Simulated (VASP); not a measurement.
# Tb3YPb (Cmmm) in VASP: relaxation of cell and atoms with PBE

Aim: the relaxation of cell and atoms of Tb3YPb with PBE.

Program: VASP 6.6.1. These are calculated values, not measurements. Logs are shortened: lines on timing, memory, paths and dates and some standing lists are left out, and cuts for length are marked.

## 1. The cell of the first run

Symmetry: Cmmm, No. 65, orthorhombic system. Conventional cell: a = 7.326 Å, b = 7.503 Å, c = 4.906 Å, α = 90.00°, β = 90.00°, γ = 90.00°. Tb (site symmetry m2m) has 1 Tb at 2.36 Å and 1 Pb at 2.57 Å and 2 Y at 2.72 Å within 3.1 Å. Tb (site symmetry mmm) has 2 Pb at 2.45 Å within 3.2 Å. Within 3.8 Å of Y (site symmetry mmm) lie 8 Tb at 2.72 to 3.75 Å. Pb (site symmetry mmm) has 4 Tb at 2.45 to 2.57 Å within 3.2 Å.

The cell was generated, and may not be a known phase.

## 2. Relaxation of cell and atoms, PBE

INCAR

```
PREC     = Accurate       # precision mode
ENCUT    = 500            # plane-wave cutoff, eV
EDIFF    = 1E-7           # SCF threshold, eV
ISMEAR   = 0              # smearing method
SIGMA    = 0.2            # smearing width, eV
LREAL    = F              # projectors in reciprocal space
LASPH    = T              # aspherical terms in the spheres
NELM     = 200            # most SCF steps
ALGO     = Normal         # electronic algorithm
ISIF     = 3              # what is computed and relaxed
LWAVE    = F              # write WAVECAR
LCHARG   = F              # write CHGCAR
GGA      = PE             # functional
IBRION   = 2              # ionic algorithm
NSW      = 36             # ionic steps
EDIFFG   = -0.08          # ionic threshold
GGA_COMPAT= F            
NELMIN   = 4            
LMAXMIX  = 6              # l up to which the mixer works
```

KPOINTS

```
Automatic mesh
0
Gamma
  3 3 3
```

POSCAR

```
Tb3YPb
1.0
    3.6631879700     -3.7517012300      0.0000000000
    3.6631879700      3.7517012300      0.0000000000
    0.0000000000      0.0000000000      4.9059856800
Tb Y Pb
3 1 1
Direct
    0.6573604900      0.3426395100      0.0000000000
    0.3426395100      0.6573604900      0.0000000000
    0.0000000000      0.0000000000      0.5000000000
    0.5000000000      0.5000000000      0.5000000000
    0.0000000000      0.0000000000      0.0000000000
```

Potentials or basis: VASP PAW PBE potentials, release 64 (Tb_3, Y_sv, Pb_d), 4f in core.

Launch:

```bash
cat potpaw_PBE.64/Tb_3/POTCAR potpaw_PBE.64/Y_sv/POTCAR potpaw_PBE.64/Pb_d/POTCAR > POTCAR
mpirun -np 1 vasp_std > vasp.out
```

OUTCAR:

```text
PREC = Accurate
   ENCUT = 500
   EDIFF = 1E-7
   ISMEAR = 0
   LREAL = F
   LASPH = T
   NELM = 200
   ISIF = 3
   GGA = PE
   IBRION = 2
   NSW = 36
   EDIFFG = -0.08
   NELMIN = 4

 ion  position               nearest neighbor table
   1  0.657  0.343  0.000-   2 2.36   5 2.57   4 2.72   4 2.72   3 3.55   3 3.55   5 3.85   5 3.85

   2  0.343  0.657  0.000-   1 2.36   5 2.57   4 2.72   4 2.72   3 3.55   3 3.55   5 3.85   5 3.85

   3  0.000  0.000  0.500-   5 2.45   5 2.45   1 3.55   1 3.55   2 3.55   2 3.55   4 3.66   4 3.66
                             4 3.75   4 3.75
   4  0.500  0.500  0.500-   1 2.72   2 2.72   1 2.72   2 2.72   3 3.66   3 3.66   3 3.75   3 3.75

   5  0.000  0.000  0.000-   3 2.45   3 2.45   1 2.57   2 2.57   1 3.85   2 3.85   1 3.85   2 3.85

  LATTYP: Found a base centered orthorhombic cell.
 ALAT       =     7.3263759400
 B/A-ratio  =     1.0241629042
 C/A-ratio  =     0.6696333522

  Lattice vectors:

 A1 = (   3.6631879700,  -3.7517012300,   0.0000000000)
 A2 = (   3.6631879700,   3.7517012300,   0.0000000000)
 A3 = (   0.0000000000,   0.0000000000,   4.9059856800)

Analysis of symmetry for initial positions (statically):
=====================================================================
 Subroutine PRICEL returns:
 Original cell was already a primitive cell.

 Routine SETGRP: Setting up the symmetry group for a
 base centered orthorhombic supercell.

 Subroutine GETGRP returns: Found  8 space group operations
 (whereof  8 operations were pure point group operations)
 out of a pool of  8 trial point group operations.

The static configuration has the point symmetry D_2h.

Analysis of symmetry for dynamics (positions and initial velocities):
=====================================================================
 Subroutine PRICEL returns:
 Original cell was already a primitive cell.

 Routine SETGRP: Setting up the symmetry group for a
 base centered orthorhombic supercell.

 Subroutine GETGRP returns: Found  8 space group operations
 (whereof  8 operations were pure point group operations)
 out of a pool of  8 trial point group operations.

The dynamic configuration has the point symmetry D_2h.

 Subroutine INISYM returns: Found  8 space group operations
 (whereof  8 operations are pure point group operations),
 and found     1 'primitive' translations

----------------------------------------------------------------------------------------

                                     Primitive cell

  volume of cell :     134.8478

  direct lattice vectors                    reciprocal lattice vectors
     3.663187970 -3.751701230  0.000000000     0.136493132 -0.133272873  0.000000000
[... 76 lines left out ...]
   LREAL  =      F    real-space projection
   EDIFFG = -.8E-01   stopping-criterion for IOM
   NSW    =     36    number of steps for IOM
   IBRION =      2    ionic relax: 0-MD 1-quasi-New 2-CG
   NFREE  =      1    steps in history (QN), initial steepest desc. (CG)
   ISIF   =      3    stress and relaxation
   ISYM   =      2    0-nonsym 1-usesym 2-fastsym
   POTIM  = 0.5000    time-step for ionic-motion
   TEBEG  =    0.0;   TEEND  =   0.0 temperature during run
   PSTRESS=    0.0 pullay stress
   NELECT =      52.0000    total number of electrons
   NUPDOWN=      -1.0000    fix difference up-down
   EMIN   =  10.00;   EMAX   =-10.00  energy-range for DOS
   EFERMI =   0.00;   METHOD = LEGACY
   ISMEAR =     0;   SIGMA  =   0.20  broadening in eV -4-tet -1-fermi 0-gaus
   EFERMI_NEDOS =   21; number of points for ismear=-14 and -15
   IALGO  =     38    algorithm
   IMIX   =      4    mixing-type and parameters
     AMIX     =   0.40;   BMIX     =  1.00
     AMIX_MAG =   1.60;   BMIX_MAG =  1.00
  volume/ion in A,a.u.               =      26.97       182.00
  Fermi-wavevector in a.u.,A,eV,Ry     =   1.191593  2.251785 19.318837  1.419894
  Thomas-Fermi vector in A             =   2.327651
   LORBIT       =      0    0 simple, 1 ext, 2 COOP (PROOUT), +10 PAW based schemes
   GGA     = PE    functional components
   LHFCALC =     F    Hartree Fock is set to
   AEXX    =    0.0000 exact exchange contribution
   IVDW    =     0    specifies the selected vdW correction
   LEPSILON=     F    determine dielectric tensor
   LRPA    =     F    only Hartree local field effects (RPA)
 conjugate gradient relaxation of ions
 non-spin polarized calculation
 Gauss-broadening in eV      SIGMA  =   0.20
  energy-cutoff  :      500.00
  volume of cell :      134.85
 maximum number of plane-waves:      3450
 NGX is ok and might be reduce to    40

--------------------------------------- Ionic step        1  -------------------------------------------

 number of electron      51.9999999 magnetization

 Free energy of the ion-electron system (eV)
  ---------------------------------------------------
  ext. energy  EPLUGINS =         0.00000000
  ---------------------------------------------------
  free energy    TOTEN  =       -13.43916083 eV

  energy without entropy =      -13.30719526  energy(sigma->0) =      -13.37317804

 E-fermi :   4.5964     XC(G=0): -10.2689

 val. band max:        4.5826467817   @ k =  -0.3333   0.3333   0.0000
 cond. band min:       4.6223104643   @ k =   0.0000   0.0000   0.0000
 fundamental gap:      0.0396636826
 Fermi energy:         4.5964371127

 k-point     1 :       0.0000    0.0000    0.0000
  band No.  band energies     occupation
      1     -37.6363      2.00000
      2     -19.9946      2.00000
      3     -19.6198      2.00000
      4     -18.4877      2.00000
      5     -17.9579      2.00000
      6     -17.8536      2.00000
[... 371 lines left out ...]
  FREE ENERGIE OF THE ION-ELECTRON SYSTEM (eV)
  ---------------------------------------------------
  free  energy   TOTEN  =       -21.1193454549 eV

  energy  without entropy=      -20.9126809249  energy(sigma->0) =      -21.01601319

[... ionic steps 4 to 7 ...]

--------------------------------------- Ionic step        8  -------------------------------------------

 number of electron      51.9999997 magnetization

------------------------ aborting loop because EDIFF is reached ----------------------------------------
[... 73 lines left out ...]
--------------------------------------- Ionic step       10  -------------------------------------------

 number of electron      51.9999995 magnetization

 Free energy of the ion-electron system (eV)
  ---------------------------------------------------
  ext. energy  EPLUGINS =         0.00000000
  ---------------------------------------------------
  free energy    TOTEN  =       -21.81159771 eV

  energy without entropy =      -21.64500660  energy(sigma->0) =      -21.72830215

 E-fermi :   3.2893     XC(G=0):  -9.2601

 val. band max:        3.2876867963   @ k =   0.3333   0.0000   0.0000
 cond. band min:       3.3348082779   @ k =   0.3333   0.3333   0.0000
 fundamental gap:      0.0471214816
 Fermi energy:         3.2893184908

 k-point     1 :       0.0000    0.0000    0.0000
  band No.  band energies     occupation
      1     -39.6848      2.00000
      2     -20.3811      2.00000
      3     -20.0978      2.00000
      4     -20.0457      2.00000
      5     -19.9790      2.00000
      6     -19.8998      2.00000
[... 293 lines left out ...]
  FREE ENERGIE OF THE ION-ELECTRON SYSTEM (eV)
  ---------------------------------------------------
  free  energy   TOTEN  =       -21.8115977077 eV

  energy  without entropy=      -21.6450065957  energy(sigma->0) =      -21.72830215

 reached required accuracy - stopping structural energy minimisation
```

OSZICAR:

```text
N       E                     dE             d eps       ncg     rms          rms(c)
DAV:   1     0.403319124406E+03    0.40332E+03   -0.24536E+04   496   0.162E+03
DAV:   2     0.183215892525E+02   -0.38500E+03   -0.37936E+03   517   0.462E+02
DAV:   3    -0.136484188060E+02   -0.31970E+02   -0.31207E+02   792   0.113E+02
[... 134 lines left out ...]
DAV:   6    -0.218115972762E+02   -0.98821E-05   -0.16933E-04   840   0.675E-02    0.252E-02
DAV:   7    -0.218115987015E+02   -0.14253E-05   -0.21160E-05   643   0.228E-02    0.116E-02
DAV:   8    -0.218115980745E+02    0.62694E-06   -0.26433E-06   722   0.937E-03    0.430E-03
DAV:   9    -0.218115976286E+02    0.44588E-06   -0.33631E-07   509   0.325E-03    0.108E-03
DAV:  10    -0.218115977077E+02   -0.79042E-07   -0.30307E-08   353   0.123E-03
  10 F= -.21811598E+02 E0= -.21728302E+02  d E =-.244432E-02
```

Wall time 7.1 min (1 thread of Intel Xeon 6975P-C (Granite Rapids), shared host); peak memory 0.26 GiB.

Results:

| Property | Result |
| --- | --- |
| Free energy | -21.8116 eV |
| Relaxed volume | 35.47 Å³/atom |
| Relaxed cell | a = 5.585 Å, b = 5.585 Å, c = 6.162 Å, α = 90.00°, β = 90.00°, γ = 112.69° |
| Space group after relaxing (to 0.1 Å) | Cmmm (No. 65) |
| Energy gained by relaxing | 1674.5 meV/atom |
| Ionic steps | 10 |
| Pressure after relaxing | 0.0 GPa |
| Largest force after relaxing | 0.060 eV/Å |
| Band gap on the k mesh | zero (bands 26 and 27 overlap by 0.26 eV) |

Forces in eV/Å, atoms in the order of the input:
```
Tb   0.000  0.060  0.000
Tb   0.000 -0.060  0.000
Tb   0.000  0.000  0.000
Y    0.000  0.000  0.000
Pb   0.000  0.000  0.000
```

Step by step:
```csv
step,energy change (eV),largest force (eV/Å),pressure (GPa),volume (Å³)
1,0.0000,1.7769,32.95,134.85
2,-6.0852,0.0717,-6.17,259.84
3,-7.6802,0.6480,-1.82,197.33
4,-7.6902,0.6391,-2.51,201.89
5,-7.6904,0.6437,-2.28,200.35
6,-8.1910,0.2190,-1.31,187.62
7,-8.3608,0.0638,-0.21,178.82
8,-8.3696,0.1499,0.26,175.92
9,-8.3700,0.1345,0.17,176.45
10,-8.3724,0.0603,-0.03,177.35
```

Final structure:
```xyz
5
Lattice="3.0953 -4.6491 0.0000 3.0953 4.6491 0.0000 0.0000 0.0000 6.1622" Properties=species:S:1:pos:R:3 pbc="T T T"
Tb    3.0953   -1.5850    0.0000
Tb    3.0953    1.5850    6.1622
Tb    3.0953    4.6491    3.0811
Y     3.0953    0.0000    3.0811
Pb    3.0953    4.6491    0.0000
```

Caveat: the k points lie up to 0.41 Å⁻¹ apart in the final cell; the volume moved by over 15 % at a fixed basis, so the end points are rough; spin-orbit coupling is left out, which moves the levels of the heavy elements; the 4f electrons are frozen in the core, so they carry no moment and show no levels; the relaxation stopped at a loose force limit of 0.08 eV/Å, so its end isn't a converged minimum. Spin polarisation is off, so any magnetic state and its effect on volume and gap are missing.

The gap in the log of VASP goes by the Fermi energy; the results here count the filled bands.